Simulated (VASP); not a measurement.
Rb: electric field gradients with LDA

Rb:

```xyz
1
Lattice="4.5936 0.0000 0.0000 0.0000 4.5936 0.0000 0.0000 0.0000 4.5936" Properties=species:S:1:pos:R:3 pbc="T T T"
Rb    0.0000    0.0000    0.0000
```

This isn't the form of Rb at room conditions, which is bcc.

```yaml
Program: VASP 6.6.1
Task: electric field gradients
Functional: LDA
Potentials_or_basis: VASP PAW LDA potentials, release 64 (Rb_sv)
Cutoff: 520 eV
k_mesh: 10 × 10 × 10
Occupations: fermi-dirac, width 0.08 eV
Spin: no spin polarisation
Dipole_correction: no
Further_INCAR_settings: ALGO = Normal; EDIFF = 1e-08; NBANDS = 10
```

```yaml
Pressure: -0.3 GPa
Band_gap_on_the_k_mesh: zero (an odd number of electrons rules out a gap without spin polarisation)
Largest_electric_field_gradient_by_atom: under 0.05 V/Å² on every atom
```

Levels at points of the mesh, in eV from the Fermi level:
| k point | band 1 | band 2 | band 3 | band 4 | band 5 | band 6 | band 7 | band 8 |
| --- | --- | --- | --- | --- | --- | --- | --- | --- |
| (0.00, 0.00, 0.00) | -28.94 | -13.03 | -13.03 | -13.03 | -1.90 | 2.25 | 2.25 | 5.75 |
| (0.50, 0.00, 0.00) | -28.94 | -13.16 | -13.02 | -13.02 | -0.23 | 0.41 | 2.79 | 4.03 |
| (0.50, 0.50, 0.00) | -28.93 | -13.15 | -13.15 | -13.01 | 0.88 | 1.54 | 2.14 | 2.14 |
| (0.50, 0.50, 0.50) | -28.93 | -13.13 | -13.13 | -13.13 | 1.82 | 1.82 | 1.82 | 3.83 |

Wall time 60 s on 1 thread of Intel Xeon 8259CL, on a shared host, peak memory 0.2 GiB.
